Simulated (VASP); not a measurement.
A run of VASP 6.6.1 is set up as follows.

INCAR

```
SYSTEM = YAgPt
  PREC = Accurate
  ENCUT = 520
  EDIFF = 1E-7
  ISMEAR = 0
  SIGMA = 0.1
  LREAL = .False.
  LASPH = .True.
  NELM = 60
  ALGO = Normal
  ISIF = 2
  LWAVE = .False.
  LCHARG = .False.
  GGA = PS
  NBANDS = 58
```

Contents of KPOINTS:

```
regular mesh
0
Gamma
  2 2 4
  0 0 0
```

The input POSCAR:

```
YAgPt
1.0
    3.6092610000      6.2514240000      0.0000000000
   -3.6092610000      6.2514240000      0.0000000000
    0.0000000000      0.0000000000      3.8990010000
Y Ag Pt
3 3 3
Direct
    0.5945916099      0.4073391502      0.4998749680
    0.4071712111     -0.0041958250      0.4940509120
   -0.0009013847      0.5938306117      0.4959516553
    0.3325981867      0.3362654194     -0.0000695050
    0.6639783579      0.6654368282     -0.0008130288
    0.0009994108      0.0017516424      0.4973625295
    0.2501533055      0.7472340098      0.0023372654
    0.7487187095      0.0031378275      0.0000058989
    0.0016569948      0.2495224165      0.0002903308
```

Potentials or basis: VASP PAW PBE potentials, release 64 (Y_sv, Ag, Pt).

Run with:

```bash
$ cat potpaw_PBE.64/Y_sv/POTCAR potpaw_PBE.64/Ag/POTCAR potpaw_PBE.64/Pt/POTCAR > POTCAR
$ mpirun -np 1 vasp_std > vasp.out
```

Task: Estimate the pressure.

Result: 1.2 GPa.

Task: What does it give for the band gap on the k mesh?

Result: Zero (bands 48 and 49 overlap by 0.71 eV).

Task: Predict the largest force.

Result: 0.505 eV/Å.

Forces in eV/Å, atoms in the order of the input:
```
Y    0.255 -0.131  0.007
Y   -0.237  0.034  0.082
Y   -0.143  0.167  0.059
Ag   0.168 -0.173 -0.073
Ag   0.066  0.241 -0.062
Ag   0.052 -0.159  0.226
Pt   0.240  0.059 -0.116
Pt  -0.122 -0.455 -0.053
Pt  -0.279  0.416 -0.069
```

Caveat: the k points lie up to 0.50 Å⁻¹ apart, too coarse for converged energies and pressures of a metal; the PAW data sets were made with another functional, which shifts forces and pressure a little; spin-orbit coupling is left out, which moves the levels of the heavy elements.

Time and hardware: the PBEsol single point behind this (9 atoms in its input) took 2.4 min on one MPI rank of AMD EPYC 7R43 (Zen 3). The host was shared with other jobs, which can slow a run.
